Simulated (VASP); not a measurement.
# MgO in VASP: single point with PBE

Aim: the single point of MgO with PBE.

Program: VASP 6.6.1. These are calculated values, not measurements. Logs are shortened: lines on timing, memory, paths and dates and some standing lists are left out, and cuts for length are marked.

### 1 The cell of the first run

The cell holds a slab with vacuum, 6 atoms: a = 2.978 Å, b = 2.978 Å, c = 18.000 Å, α = 90.00°, β = 90.00°, γ = 90.00°.

### 2 Single point, PBE

Contents of INCAR:

```
PREC = Accurate ; ENCUT = 520
EDIFF = 1E-6 ; ISMEAR = 0
SIGMA = 0.01 ; LREAL = F
LASPH = T ; NELM = 120
ALGO = Normal ; ISIF = 2
LWAVE = F ; LCHARG = F
GGA = PE ; NBANDS = 21
GGA_COMPAT = F ; NELMDL = -8
```

Contents of KPOINTS:

```
Automatic mesh
0
Gamma
  4 4 1
```

Contents of POSCAR:

```
MgO
1.0
    2.9780000000      0.0000000000      0.0000000000
    0.0000000000      2.9780000000      0.0000000000
    0.0000000000      0.0000000000     18.0000000000
Mg O
3 3
Direct
    0.0000000000      0.0000000000      0.3830000000
    0.5000000000      0.5000000000      0.5000000000
    0.0000000000      0.0000000000      0.6170000000
    0.5000000000      0.5000000000      0.3830000000
    0.0000000000      0.0000000000      0.5000000000
    0.5000000000      0.5000000000      0.6170000000
```

Potentials or basis: VASP PAW PBE potentials, release 64 (Mg, O).

Started as:

```sh
cat potpaw_PBE.64/Mg/POTCAR potpaw_PBE.64/O/POTCAR > POTCAR
mpirun -np 1 vasp_std > vasp.out
```

OUTCAR:

```text
PREC = Accurate
   ENCUT = 520
   EDIFF = 1E-6
   ISMEAR = 0
   LREAL = F
   LASPH = T
   NELM = 120
   ISIF = 2
   GGA = PE
   NELMDL = -8

 ion  position               nearest neighbor table
   1  0.000  0.000  0.383-   4 2.11   4 2.11   4 2.11   4 2.11   5 2.11   2 2.98   2 2.98   2 2.98
                             2 2.98
   2  0.500  0.500  0.500-   5 2.11   5 2.11   5 2.11   5 2.11   6 2.11   4 2.11   3 2.98   3 2.98
                             1 2.98   3 2.98   1 2.98   1 2.98   3 2.98   1 2.98
   3  0.000  0.000  0.617-   6 2.11   6 2.11   6 2.11   6 2.11   5 2.11   2 2.98   2 2.98   2 2.98
                             2 2.98
   4  0.500  0.500  0.383-   1 2.11   1 2.11   1 2.11   1 2.11   2 2.11
   5  0.000  0.000  0.500-   2 2.11   2 2.11   2 2.11   2 2.11   3 2.11   1 2.11
   6  0.500  0.500  0.617-   3 2.11   3 2.11   3 2.11   3 2.11   2 2.11

  LATTYP: Found a simple tetragonal cell.
 ALAT       =     2.9780000000
 C/A-ratio  =     6.0443250504

  Lattice vectors:

 A1 = (   2.9780000000,   0.0000000000,   0.0000000000)
 A2 = (   0.0000000000,   2.9780000000,   0.0000000000)
 A3 = (   0.0000000000,   0.0000000000,  18.0000000000)

Analysis of symmetry for initial positions (statically):
=====================================================================
 Subroutine PRICEL returns:
 Original cell was already a primitive cell.

 Routine SETGRP: Setting up the symmetry group for a
 simple tetragonal supercell.

 Subroutine GETGRP returns: Found 16 space group operations
 (whereof 16 operations were pure point group operations)
 out of a pool of 16 trial point group operations.

The static configuration has the point symmetry D_4h.

Analysis of symmetry for dynamics (positions and initial velocities):
=====================================================================
 Subroutine PRICEL returns:
 Original cell was already a primitive cell.

 Routine SETGRP: Setting up the symmetry group for a
 simple tetragonal supercell.

 Subroutine GETGRP returns: Found 16 space group operations
 (whereof 16 operations were pure point group operations)
 out of a pool of 16 trial point group operations.

The dynamic configuration has the point symmetry D_4h.

 Subroutine INISYM returns: Found 16 space group operations
 (whereof 16 operations are pure point group operations),
 and found     1 'primitive' translations

----------------------------------------------------------------------------------------

                                     Primitive cell
[... 84 lines left out ...]
   IBRION =     -1    ionic relax: 0-MD 1-quasi-New 2-CG
   NFREE  =      0    steps in history (QN), initial steepest desc. (CG)
   ISIF   =      2    stress and relaxation
   ISYM   =      2    0-nonsym 1-usesym 2-fastsym
   POTIM  = 0.5000    time-step for ionic-motion
   TEBEG  =    0.0;   TEEND  =   0.0 temperature during run
   PSTRESS=    0.0 pullay stress
   NELECT =      24.0000    total number of electrons
   NUPDOWN=      -1.0000    fix difference up-down
   EMIN   =  10.00;   EMAX   =-10.00  energy-range for DOS
   EFERMI =   0.00;   METHOD = LEGACY
   ISMEAR =     0;   SIGMA  =   0.01  broadening in eV -4-tet -1-fermi 0-gaus
   EFERMI_NEDOS =   21; number of points for ismear=-14 and -15
   IALGO  =     38    algorithm
   IMIX   =      4    mixing-type and parameters
     AMIX     =   0.40;   BMIX     =  1.00
     AMIX_MAG =   1.60;   BMIX_MAG =  1.00
  volume/ion in A,a.u.               =      26.61       179.54
  Fermi-wavevector in a.u.,A,eV,Ry     =   0.870505  1.645016 10.310209  0.757779
  Thomas-Fermi vector in A             =   1.989480
   LORBIT       =      0    0 simple, 1 ext, 2 COOP (PROOUT), +10 PAW based schemes
   GGA     = PE    functional components
   LHFCALC =     F    Hartree Fock is set to
   AEXX    =    0.0000 exact exchange contribution
   IVDW    =     0    specifies the selected vdW correction
   LEPSILON=     F    determine dielectric tensor
   LRPA    =     F    only Hartree local field effects (RPA)
 non-spin polarized calculation
 Gauss-broadening in eV      SIGMA  =   0.01
  energy-cutoff  :      520.00
  volume of cell :      159.63
 maximum number of plane-waves:      4347
 NGX is ok and might be reduce to    24
   NGX = 11   NGY = 11   NGZ = 67

 number of electron      23.9999995 magnetization

 Free energy of the ion-electron system (eV)
  ---------------------------------------------------
  ext. energy  EPLUGINS =         0.00000000
  ---------------------------------------------------
  free energy    TOTEN  =       -34.73022555 eV

  energy without entropy =      -34.73022555  energy(sigma->0) =      -34.73022555

 E-fermi :  -1.9805     XC(G=0):  -4.7421

 val. band max:       -2.0245378557   @ k =   0.0000   0.0000   0.0000
 cond. band min:       1.1976643562   @ k =   0.0000   0.0000   0.0000
 fundamental gap:      3.2222022119
 Fermi energy:        -1.9804842993

 k-point     1 :       0.0000    0.0000    0.0000
  band No.  band energies     occupation
      1     -18.8490      2.00000
      2     -18.1415      2.00000
      3     -17.6841      2.00000
      4      -5.3583      2.00000
      5      -4.0431      2.00000
      6      -3.0088      2.00000
[... 133 lines left out ...]
     20       9.6036      0.00000
     21       9.6036      0.00000

------------------------ aborting loop because EDIFF is reached ----------------------------------------

  FORCE on cell =-STRESS in cart. coord.  units (eV):
  Direction    XX          YY          ZZ          XY          YZ          ZX
  --------------------------------------------------------------------------------------
  -------------------------------------------------------------------------------------
  Total       -2.3951676     -2.3951676      0.9307581      0.0000000     -0.0000000      0.0000000
  in kB      -24.0394536    -24.0394536      9.3416910      0.0000000     -0.0000000      0.0000000
  external PRESSURE =     -12.9124054 kB  Pullay stress =       0.0000000 kB

 VOLUME and BASIS-vectors are now :
 -----------------------------------------------------------------------------
  energy-cutoff  :      520.00
  volume of cell :      159.63
      direct lattice vectors                 reciprocal lattice vectors
     2.978000000  0.000000000  0.000000000     0.335795836  0.000000000  0.000000000
     0.000000000  2.978000000  0.000000000     0.000000000  0.335795836  0.000000000
     0.000000000  0.000000000 18.000000000     0.000000000  0.000000000  0.055555556

 POSITION                                       TOTAL-FORCE (eV/Angst)
 -----------------------------------------------------------------------------------
      0.00000      0.00000      6.89400        -0.000000      0.000000      0.337690
      1.48900      1.48900      9.00000        -0.000000     -0.000000      0.000000
      0.00000      0.00000     11.10600         0.000000     -0.000000     -0.337690
      1.48900      1.48900      6.89400         0.000000     -0.000000     -0.575587
      0.00000      0.00000      9.00000        -0.000000     -0.000000      0.000000
      1.48900      1.48900     11.10600        -0.000000     -0.000000      0.575587
 -----------------------------------------------------------------------------------
    total drift:                               -0.000000      0.000000      0.000000

  FREE ENERGIE OF THE ION-ELECTRON SYSTEM (eV)
  ---------------------------------------------------
  free  energy   TOTEN  =       -34.7302255536 eV

  energy  without entropy=      -34.7302255536  energy(sigma->0) =      -34.73022555
```

stdout:

```text
POSCAR found type information on POSCAR MgO
 POSCAR found :  2 types and       6 ions
 scaLAPACK will be used
 LDA part: xc-table for (Slater+PW92), standard interpolation
 POSCAR, INCAR and KPOINTS ok, starting setup
 FFT: planning ... GRIDC
 FFT: planning ... GRID_SOFT
 FFT: planning ... GRID
 WAVECAR not read
 entering main loop
```

Wall time 29 s (1 thread of AMD EPYC 9R45 (Zen 5), shared host); peak memory 0.22 GiB.

Results:

```yaml
Free_energy: -34.7302 eV
Largest_force: 0.576 eV/Å
Band_gap_on_the_k_mesh: 3.22 eV
```

Forces on the atoms (eV/Å):
```
Mg   0.000  0.000  0.338
Mg   0.000  0.000  0.000
Mg   0.000  0.000 -0.338
O    0.000  0.000 -0.576
O    0.000  0.000  0.000
O    0.000  0.000  0.576
```

Levels at points of the mesh, in eV from the valence-band top:
| k point | band 8 | band 9 | band 10 | band 11 | band 12 | band 13 | band 14 | band 15 | band 16 | band 17 |
| --- | --- | --- | --- | --- | --- | --- | --- | --- | --- | --- |
| (0.00, 0.00, 0.00) | -0.75 | -0.44 | -0.44 | 0.00 | 0.00 | 3.22 | 3.71 | 4.95 | 6.01 | 6.47 |
| (0.50, 0.00, 0.00) | -1.07 | -0.56 | -0.53 | -0.36 | -0.36 | 6.45 | 6.58 | 7.53 | 7.78 | 8.88 |
| (0.50, 0.50, 0.00) | -1.63 | -1.63 | -1.47 | -0.81 | -0.57 | 8.22 | 8.51 | 9.73 | 9.73 | 10.61 |

Caveat: the k points lie up to 0.53 Å⁻¹ apart.
